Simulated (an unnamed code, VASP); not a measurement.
**Two plane-wave programs on Ta**

INCAR

```
SYSTEM = Ta
PREC     = Accurate       ! precision mode
ENCUT    = 520            ! plane-wave cutoff, eV
EDIFF    = 1E-6           ! SCF threshold, eV
ISMEAR   = 0              ! smearing method
SIGMA    = 0.15           ! smearing width, eV
LREAL    = .FALSE.        ! projectors in reciprocal space
LASPH    = .TRUE.         ! aspherical terms in the spheres
NELM     = 100            ! most SCF steps
ALGO     = Fast           ! electronic algorithm
ISIF     = 2              ! what is computed and relaxed
LWAVE    = .FALSE.        ! write WAVECAR
LCHARG   = .FALSE.        ! write CHGCAR
GGA      = PE             ! functional
NBANDS   = 12             ! bands
```

File KPOINTS:

```
Automatic mesh
0
G
  26 26 26
  0 0 0
```

Contents of POSCAR:

```
Ta
1.0
   -1.6593948201      1.6593948201      1.6593948201
    1.6593948201     -1.6593948201      1.6593948201
    1.6593948201      1.6593948201     -1.6593948201
Ta
1
Direct
    0.0000000000      0.0000000000      0.0000000000
```

Input for the unnamed code:

```yaml
crystal:
  lattice:
    - [-1.6593948201, 1.6593948201, 1.6593948201]
    - [1.6593948201, -1.6593948201, 1.6593948201]
    - [1.6593948201, 1.6593948201, -1.6593948201]
  atoms:
    - { symbol: Ta, position: [0.0, 0.0, 0.0] }
basis:
  ecutwfc: 420
kpoints:
  mp_grid: { grid: [26, 26, 26] }
hamiltonian:
  xc: pbe
scf:
  occupations: { method: gaussian, width: 0.15 }
output:
  forces: true
  stress: true
  eigenvalues: true
```

Alike in both runs: task single point; functional PBE; k mesh 26 × 26 × 26; occupations gaussian, width 0.15 eV; no spin polarisation.

|  | VASP | unnamed code |
| --- | --- | --- |
| version | VASP 6.6.1 | unnamed code |
| potentials or method | VASP PAW PBE potentials, release 64 (Ta_pv) | scalar-relativistic, plane waves, PAW |
| plane-wave cutoff (eV) | 520 | 420 |
| valence electrons in the cell | 11 | 13 |

```csv
,VASP,unnamed code,unnamed code less VASP
gap on the k mesh at the Fermi level (eV),none,none,-
pressure (GPa),0.3,0.2,-0.10
```

A gap of «none» marks a metal or a gap that the smearing closes. VASP's potentials hold 11 valence electrons a cell and the unnamed code's 13, so a difference there can come from the potentials and not from the codes.

Spin-orbit coupling is off throughout.

Cost of the runs:

|  | unnamed code | VASP |
| --- | --- | --- |
| wall time | 5 s | not given |
| run on | 2 threads | 1 core |
| processor | Intel Xeon at 2.5 GHz (Skylake/Cascade Lake) | virtual AMD Turin |
| launch command | `dft run input.yaml --threads 2 --pin off --max-ram 5120MiB --backend cpu --events-out ev --progress --plain --runs-dir out` | `mpirun -np 1 vasp_std > vasp.out` |

Each time is that of a single run on a shared host, so it is rough. A run may also have computed things that aren't shown. The unnamed code was a development build. These times show the scale of the cost.
